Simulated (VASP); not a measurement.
# Sc3As (Immm) in VASP: a series of runs

Sc3As is run at these levels: PBE; tasks: single point, relaxation of cell and atoms.

All numbers are computed with VASP 6.6.1; they aren't measurements. Logs are shortened: lines on timing, memory, paths and dates and some standing lists are left out, and cuts for length are marked.

## 1. The cell of the first run

The structure is orthorhombic, space group Immm (No. 71). The conventional cell has a = 3.856 Å, b = 4.388 Å, c = 9.864 Å, α = 90.00°, β = 90.00°, γ = 90.00°. Sc (site symmetry mm2) has 4 As at 2.95 to 3.48 Å and 10 Sc at 2.96 to 3.86 Å within 3.9 Å. Sc (site symmetry mmm) has 4 As at 2.92 Å and 10 Sc at 3.13 to 3.86 Å within 3.9 Å. Within 3.9 Å of As (site symmetry mmm) lie 12 Sc at 2.92 to 3.48 Å and 2 As at 3.86 Å.

## 2. Single point, PBE

Input file INCAR:

```
SYSTEM = Sc3As
PREC = Accurate ; ENCUT = 520
EDIFF = 1E-6 ; ISMEAR = 0
SIGMA = 0.1 ; LREAL = .FALSE.
LASPH = .TRUE. ; NELM = 80
ALGO = Fast ; ISIF = 2
LWAVE = .FALSE. ; LCHARG = .FALSE.
GGA = PE ; NBANDS = 27
```

Input file KPOINTS:

```
Automatic mesh
0
G
  6 6 6
  0 0 0
```

Input file POSCAR:

```
Sc3As
1.0
   -1.9278696861      2.1938772651      4.9321756932
    1.9278696861     -2.1938772651      4.9321756932
    1.9278696861      2.1938772651     -4.9321756932
Sc As
3 1
Direct
    0.2739846372      0.7739846372      0.5000000000
    0.7260153628      0.2260153628      0.5000000000
    0.0000000000      0.0000000000      0.0000000000
    0.5000000000      0.5000000000      0.0000000000
```

Potentials or basis: VASP PAW PBE potentials, release 64 (Sc_sv, As).

Run with:

```
$ cat potpaw_PBE.64/Sc_sv/POTCAR potpaw_PBE.64/As/POTCAR > POTCAR
$ mpirun -np 1 vasp_std > vasp.out
```

OUTCAR:

```text
SYSTEM = Sc3As
   PREC = Accurate
   ENCUT = 520
   EDIFF = 1E-6
   ISMEAR = 0
   LREAL = .FALSE.
   LASPH = .TRUE.
   NELM = 80
   ISIF = 2
   GGA = PE

 ion  position               nearest neighbor table
   1  0.274  0.774  0.500-   4 2.95   4 2.95   2 2.96   2 2.96   2 2.96   2 2.96   3 3.13   3 3.13
                             3 3.32   3 3.32
   2  0.726  0.226  0.500-   4 2.95   4 2.95   1 2.96   1 2.96   1 2.96   1 2.96   3 3.13   3 3.13
                             3 3.32   3 3.32
   3  0.000  0.000  0.000-   4 2.92   4 2.92   4 2.92   4 2.92   2 3.13   1 3.13   1 3.13   2 3.13
                             2 3.32   1 3.32   2 3.32   1 3.32
   4  0.500  0.500  0.000-   3 2.92   3 2.92   3 2.92   3 2.92   2 2.95   1 2.95   2 2.95   1 2.95

  LATTYP: Found a body centered orthorhombic cell.
 ALAT       =     3.8557393722
 B/A-ratio  =     1.1379800621
 C/A-ratio  =     2.5583553332

  Lattice vectors:

 A1 = (  -1.9278696861,   2.1938772651,   4.9321756932)
 A2 = (   1.9278696861,  -2.1938772651,   4.9321756932)
 A3 = (   1.9278696861,   2.1938772651,  -4.9321756932)

Analysis of symmetry for initial positions (statically):
=====================================================================
 Subroutine PRICEL returns:
 Original cell was already a primitive cell.

 Routine SETGRP: Setting up the symmetry group for a
 body centered orthorhombic supercell.

 Subroutine GETGRP returns: Found  8 space group operations
 (whereof  8 operations were pure point group operations)
 out of a pool of  8 trial point group operations.

The static configuration has the point symmetry D_2h.

Analysis of symmetry for dynamics (positions and initial velocities):
=====================================================================
 Subroutine PRICEL returns:
 Original cell was already a primitive cell.

 Routine SETGRP: Setting up the symmetry group for a
 body centered orthorhombic supercell.

 Subroutine GETGRP returns: Found  8 space group operations
 (whereof  8 operations were pure point group operations)
 out of a pool of  8 trial point group operations.

The dynamic configuration has the point symmetry D_2h.

 Subroutine INISYM returns: Found  8 space group operations
 (whereof  8 operations are pure point group operations),
 and found     1 'primitive' translations

----------------------------------------------------------------------------------------

                                     Primitive cell

  volume of cell :      83.4427

  direct lattice vectors                    reciprocal lattice vectors
    -1.927869686  2.193877265  4.932175693     0.000000000  0.227907006  0.101375140
     1.927869686 -2.193877265  4.932175693     0.259353629  0.000000000  0.101375140
     1.927869686  2.193877265 -4.932175693     0.259353629  0.227907006  0.000000000

  length of vectors
     5.732027220  5.732027220  5.732027220     0.249436410  0.278462249  0.345262087

  position of ions in fractional coordinates (direct lattice)
     0.273984637  0.773984637  0.500000000
     0.726015363  0.226015363  0.500000000
     0.000000000  0.000000000  0.000000000
     0.500000000  0.500000000  0.000000000

  ion indices of the primitive-cell ions
   primitive index   ion index
                 1           1
                 2           2
                 3           3
                 4           4

----------------------------------------------------------------------------------------

 KPOINTS: Automatic mesh

Automatic generation of k-mesh.
 Grid dimensions read from file:
 generate k-points for:    6    6    6

 Generating k-lattice:

  Cartesian coordinates                     Fractional coordinates (reciprocal lattice)
     0.000000000  0.037984501  0.016895857     0.166666667  0.000000000  0.000000000
     0.043225605  0.000000000  0.016895857     0.000000000  0.166666667  0.000000000
     0.043225605  0.037984501  0.000000000     0.000000000  0.000000000  0.166666667

  Length of vectors
     0.041572735  0.046410375  0.057543681

  Shift w.r.t. Gamma in fractional coordinates (k-lattice)
     0.000000000  0.000000000  0.000000000

 Subroutine IBZKPT returns following result:
 ===========================================

 Found     46 irreducible k-points:

 Following reciprocal coordinates:
            Coordinates               Weight
  0.000000  0.000000  0.000000      1.000000
  0.166667  0.000000  0.000000      4.000000
  0.333333  0.000000  0.000000      4.000000
  0.500000 -0.000000  0.000000      2.000000
  0.000000  0.166667 -0.000000      4.000000
  0.166667  0.166667  0.000000      8.000000
[... 16 lines left out ...]
 -0.166667  0.166667  0.166667      2.000000
  0.166667  0.333333  0.166667      4.000000
 [... further k-points ...]
   k-points           NKPTS =     46   k-points in BZ     NKDIM =     46   number of bands    NBANDS=     27
   number of dos      NEDOS =    301   number of ions     NIONS =      4
   total plane-waves  NPLWV = 110592
   dimension x,y,z NGX =    48 NGY =   48 NGZ =   48
   dimension x,y,z NGXF=    96 NGYF=   96 NGZF=   96
   ions per type =               3   1
   NGX,Y,Z   is equivalent  to a cutoff of  13.92, 13.92, 13.92 a.u.
   NGXF,Y,Z  is equivalent  to a cutoff of  27.84, 27.84, 27.84 a.u.
 SYSTEM =  Sc3As
   PREC   = accura    normal or accurate (medium, high low for compatibility)
   ISTART =      0    job   : 0-new  1-cont  2-samecut
   ICHARG =      2    charge: 1-file 2-atom 10-const
   ISPIN  =      1    spin polarized calculation?
   LNONCOLLINEAR =      F non collinear calculations
   LSORBIT =      F    spin-orbit coupling
   LASPH  =      T    aspherical Exc in radial PAW
   ENCUT  =  520.0 eV  38.22 Ry    6.18 a.u.  10.66 10.66 10.66*2*pi/ulx,y,z
   NELM   =     80;   NELMIN=  2; NELMDL= -5     # of ELM steps
   EDIFF  = 0.1E-05   stopping-criterion for ELM
   LREAL  =      F    real-space projection
   EDIFFG = 0.1E-04   stopping-criterion for IOM
   NSW    =      0    number of steps for IOM
   IBRION =     -1    ionic relax: 0-MD 1-quasi-New 2-CG
   NFREE  =      0    steps in history (QN), initial steepest desc. (CG)
   ISIF   =      2    stress and relaxation
   ISYM   =      2    0-nonsym 1-usesym 2-fastsym
   POTIM  = 0.5000    time-step for ionic-motion
   TEBEG  =    0.0;   TEEND  =   0.0 temperature during run
   PSTRESS=    0.0 pullay stress
   NELECT =      38.0000    total number of electrons
   NUPDOWN=      -1.0000    fix difference up-down
   EMIN   =  10.00;   EMAX   =-10.00  energy-range for DOS
   EFERMI =   0.00;   METHOD = LEGACY
   ISMEAR =     0;   SIGMA  =   0.10  broadening in eV -4-tet -1-fermi 0-gaus
   EFERMI_NEDOS =   21; number of points for ismear=-14 and -15
   IALGO  =     68    algorithm
   IMIX   =      4    mixing-type and parameters
     AMIX     =   0.40;   BMIX     =  1.00
     AMIX_MAG =   1.60;   BMIX_MAG =  1.00
  volume/ion in A,a.u.               =      20.86       140.77
  Fermi-wavevector in a.u.,A,eV,Ry     =   1.259524  2.380156 21.584299  1.586401
  Thomas-Fermi vector in A             =   2.393080
   LORBIT       =      0    0 simple, 1 ext, 2 COOP (PROOUT), +10 PAW based schemes
   GGA     = PE    functional components
   LHFCALC =     F    Hartree Fock is set to
   AEXX    =    0.0000 exact exchange contribution
   IVDW    =     0    specifies the selected vdW correction
   LEPSILON=     F    determine dielectric tensor
   LRPA    =     F    only Hartree local field effects (RPA)
 non-spin polarized calculation
 RMM-DIIS sequential band-by-band and
 Gauss-broadening in eV      SIGMA  =   0.10
  energy-cutoff  :      520.00
  volume of cell :       83.44
 maximum number of plane-waves:      2267
 NGX is ok and might be reduce to    48

 number of electron      38.0000000 magnetization

 Free energy of the ion-electron system (eV)
  ---------------------------------------------------
  ext. energy  EPLUGINS =         0.00000000
  ---------------------------------------------------
  free energy    TOTEN  =       -25.50975994 eV

  energy without entropy =      -25.48107953  energy(sigma->0) =      -25.49541973

 E-fermi :   5.2971     XC(G=0): -10.4737

 val. band max:        5.2823521680   @ k =   0.3333  -0.3333   0.3333
 cond. band min:       5.3015407819   @ k =  -0.1667   0.1667  -0.0000
 fundamental gap:      0.0191886140
 Fermi energy:         5.2970872127

 k-point     1 :       0.0000    0.0000    0.0000
  band No.  band energies     occupation
      1     -44.3358      2.00000
      2     -44.2272      2.00000
      3     -44.1146      2.00000
      4     -23.0952      2.00000
      5     -23.0862      2.00000
      6     -23.0700      2.00000
[... 19 lines left out ...]
     26       7.5729      0.00000
     27       8.2360      0.00000

 k-point     2 :       0.1667    0.0000    0.0000
  band No.  band energies     occupation
      1     -44.3322      2.00000
      2     -44.2223      2.00000
      3     -44.1230      2.00000
      4     -23.1251      2.00000
      5     -23.1044      2.00000
      6     -23.0179      2.00000
[... 19 lines left out ...]
     26       7.6179      0.00000
     27       7.8002      0.00000

 k-point     3 :       0.3333    0.0000    0.0000
  band No.  band energies     occupation
      1     -44.3258      2.00000
      2     -44.2055      2.00000
      3     -44.1461      2.00000
      4     -23.1435      2.00000
      5     -23.0862      2.00000
      6     -23.0184      2.00000
[... 19 lines left out ...]
     26       7.2566      0.00000
     27       8.1531      0.00000

 k-point     4 :       0.5000   -0.0000    0.0000
  band No.  band energies     occupation
      1     -44.3231      2.00000
      2     -44.1777      2.00000
      3     -44.1766      2.00000
      4     -23.1597      2.00000
      5     -23.0178      2.00000
      6     -23.0109      2.00000
[... 19 lines left out ...]
     26       7.4617      0.00000
     27       7.6586      0.00000
[... 516 lines left out ...]
      4     -23.1531      2.00000
      5     -23.1310      2.00000
      6     -23.0842      2.00000
[... 19 lines left out ...]
     26       7.6280      0.00000
     27       8.1098      0.00000

 k-point    23 :      -0.1667    0.1667    0.1667
  band No.  band energies     occupation
      1     -44.3281      2.00000
      2     -44.2002      2.00000
      3     -44.1444      2.00000
      4     -23.0887      2.00000
      5     -23.0664      2.00000
      6     -23.0131      2.00000
[... 19 lines left out ...]
     26       7.5854      0.00000
     27       7.7362      0.00000

 k-point    24 :       0.1667    0.3333    0.1667
  band No.  band energies     occupation
      1     -44.3208      2.00000
      2     -44.1750      2.00000
      3     -44.1742      2.00000
      4     -23.1496      2.00000
      5     -23.1359      2.00000
      6     -23.0803      2.00000
[... 19 lines left out ...]
     26       7.8557      0.00000
     27       8.1399      0.00000

 [... further k-points ...]

------------------------ aborting loop because EDIFF is reached ----------------------------------------

  FORCE on cell =-STRESS in cart. coord.  units (eV):
  Direction    XX          YY          ZZ          XY          YZ          ZX
  --------------------------------------------------------------------------------------
  -------------------------------------------------------------------------------------
  Total       -0.6310828      0.9577770      0.0965402      0.0000000      0.0000000      0.0000000
  in kB      -12.1173700     18.3902002      1.8536610      0.0000000      0.0000000      0.0000000
  external PRESSURE =       2.7088304 kB  Pullay stress =       0.0000000 kB

 VOLUME and BASIS-vectors are now :
 -----------------------------------------------------------------------------
  energy-cutoff  :      520.00
  volume of cell :       83.44
      direct lattice vectors                 reciprocal lattice vectors
    -1.927869686  2.193877265  4.932175693     0.000000000  0.227907006  0.101375140
     1.927869686 -2.193877265  4.932175693     0.259353629  0.000000000  0.101375140
     1.927869686  2.193877265 -4.932175693     0.259353629  0.227907006  0.000000000

 POSITION                                       TOTAL-FORCE (eV/Angst)
 -----------------------------------------------------------------------------------
      1.92787      0.00000      2.70268         0.000000     -0.000000      0.226275
     -0.00000      2.19388      2.22949        -0.000000      0.000000     -0.226275
      0.00000      0.00000      0.00000         0.000000     -0.000000     -0.000000
      0.00000      0.00000      4.93218         0.000000     -0.000000      0.000000
 -----------------------------------------------------------------------------------
    total drift:                               -0.000000     -0.000000      0.000000

  FREE ENERGIE OF THE ION-ELECTRON SYSTEM (eV)
  ---------------------------------------------------
  free  energy   TOTEN  =       -25.5097599387 eV

  energy  without entropy=      -25.4810795303  energy(sigma->0) =      -25.49541973
```

It took 3 min on 1 thread of Intel Xeon Platinum 8488C (Sapphire Rapids), shared host; peak memory 0.36 GiB.

What came out:

* Free energy: -25.5098 eV
* Pressure: 0.3 GPa
* Largest force: 0.226 eV/Å
* Band gap on the k mesh: zero (bands 19 and 20 overlap by 0.98 eV)

Forces on the atoms (eV/Å):
```
Sc   0.000  0.000  0.226
Sc   0.000  0.000 -0.226
Sc   0.000  0.000  0.000
As   0.000  0.000  0.000
```

Levels at points of the mesh, in eV from the Fermi level:
```
           k point  band 15  band 16  band 17  band 18  band 19  band 20  band 21  band 22  band 23  band 24
(0.00, 0.00, 0.00)    -3.18    -2.63    -1.88    -0.95    -0.32    -0.21     0.49     0.50     1.38     1.82
(0.50, 0.00, 0.00)    -3.95    -2.34    -1.26    -0.45    -0.10     0.43     0.88     0.95     1.22     1.50
(0.00, 0.50, 0.00)    -3.64    -3.03    -1.45    -1.27     0.32     0.40     1.01     1.25     1.33     1.54
(0.50, 0.50, 0.00)    -3.48    -3.09    -1.65    -1.41     0.09     0.16     0.39     0.96     0.99     2.09
(0.50, 0.50, 0.50)    -2.12    -2.03    -1.35    -1.23    -0.84    -0.03     0.04     0.06     1.35     1.58
```

(Part 1 of 2 ends here.)

The gap in the log of VASP goes by the Fermi energy; the results here count the filled bands.